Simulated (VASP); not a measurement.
Input of a VASP 6.6.1 run:

The input INCAR:

```
SYSTEM = Ga4P4CO
PREC = Accurate ; ENCUT = 520
EDIFF = 1E-6 ; ISMEAR = 0
SIGMA = 0.05 ; LREAL = .FALSE.
LASPH = .TRUE. ; NELM = 120
ALGO = Normal ; ISIF = 2
LWAVE = .FALSE. ; LCHARG = .FALSE.
LDIPOL = .TRUE. ; IDIPOL = 3
DIPOL = 0.5 0.5 0.243 ; GGA = PE
IVDW = 12 ; NBANDS = 52
GGA_COMPAT = .FALSE. ; NELMDL = -8
```

Contents of KPOINTS:

```
Automatic mesh
0
G
  6 6 1
  0 0 0
```

Contents of POSCAR:

```
Ga4P4CO
1.0
    7.7624158061      0.0000000000      0.0000000000
   -3.8812079030      6.7224492828      0.0000000000
    0.0000000000      0.0000000000     18.3968054281
Ga P C O
4 4 1 1
Direct
    0.1666666667      0.3333333333      0.2389983112
    0.1666666667      0.8333333333      0.2389983112
    0.6666666667      0.3333333333      0.2389983112
    0.6666666667      0.8333333333      0.2389983112
    0.3333333333      0.1666666667      0.2174290540
    0.3333333333      0.6666666667      0.2174290540
    0.8333333333      0.1666666667      0.2174290540
    0.8333333333      0.6666666667      0.2174290540
    0.4167342175      0.5832657825      0.2998784463
    0.5832657825      0.4167342175      0.2998784463
```

Potentials or basis: VASP PAW PBE potentials, release 64 (Ga_d, P, C, O).

Command:

```sh
$ cat potpaw_PBE.64/Ga_d/POTCAR potpaw_PBE.64/P/POTCAR potpaw_PBE.64/C/POTCAR potpaw_PBE.64/O/POTCAR > POTCAR
$ mpirun -np 1 vasp_std > vasp.out
```

(1) What does it give for the band gap on the k mesh?

(2) Estimate the largest force.

Answers

(1) 0.03 eV.

(2) 8.663 eV/Å.

Cost: the PBE+D3(BJ) single point behind this (10 atoms in its input) took 53 min (wall time) on one MPI rank of Intel Xeon 8259CL. The host was shared with other jobs, which can slow a run.
